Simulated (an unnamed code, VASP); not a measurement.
**CoSi in VASP and in the unnamed code**

```
Co Si
1.0
     4.43085    0.00000    0.00000
     0.00000    4.43085    0.00000
     0.00000    0.00000    4.43085
Co Si
4 4
Direct
  0.14502 0.14502 0.14502
  0.35498 0.85498 0.64502
  0.64502 0.35498 0.85498
  0.85498 0.64502 0.35498
  0.84316 0.84316 0.84316
  0.65684 0.15684 0.34316
  0.34316 0.65684 0.15684
  0.15684 0.34316 0.65684
```

Alike in both runs: functional PBE; k mesh 8 × 8 × 8; occupations gaussian, width 0.1 eV; no spin polarisation.

The unnamed code relaxed the structure, and its values are those at the end. VASP's run is a single point on that final structure, the one shown.

```csv
,VASP,unnamed code
version,VASP 6.6.1,unnamed code
potentials or method,"VASP PAW PBE potentials, release 64 (Co, Si)","scalar-relativistic, plane waves, PAW"
plane-wave cutoff (eV),520,420
valence electrons in the cell,52,84
```

The unnamed code gave:

| Item | Value |
| --- | --- |
| gap on the k mesh at the Fermi level (eV) | none |
| pressure (GPa) | 0.0 |

**Question.** Which values does VASP return?

**Answer.** gap on the k mesh at the Fermi level (eV): none; pressure (GPa): -0.1.

A gap of «none» marks a metal or a gap that the smearing closes. VASP's potentials hold 52 valence electrons a cell and the unnamed code's 84, so a difference there can come from the potentials and not from the codes.

Cost of the runs:

- unnamed code: 93 s of wall time on 2 threads of an Intel Xeon Platinum 8259CL (Skylake/Cascade Lake), started by `dft run input.yaml --threads 2 --pin off --max-ram 5120MiB --backend cpu --events-out ev --progress --plain --runs-dir out`.

Each run was timed once on a host shared with other jobs, which can slow it. The unnamed code's time covers its whole relaxation, of 6 steps. The unnamed code was a development build.
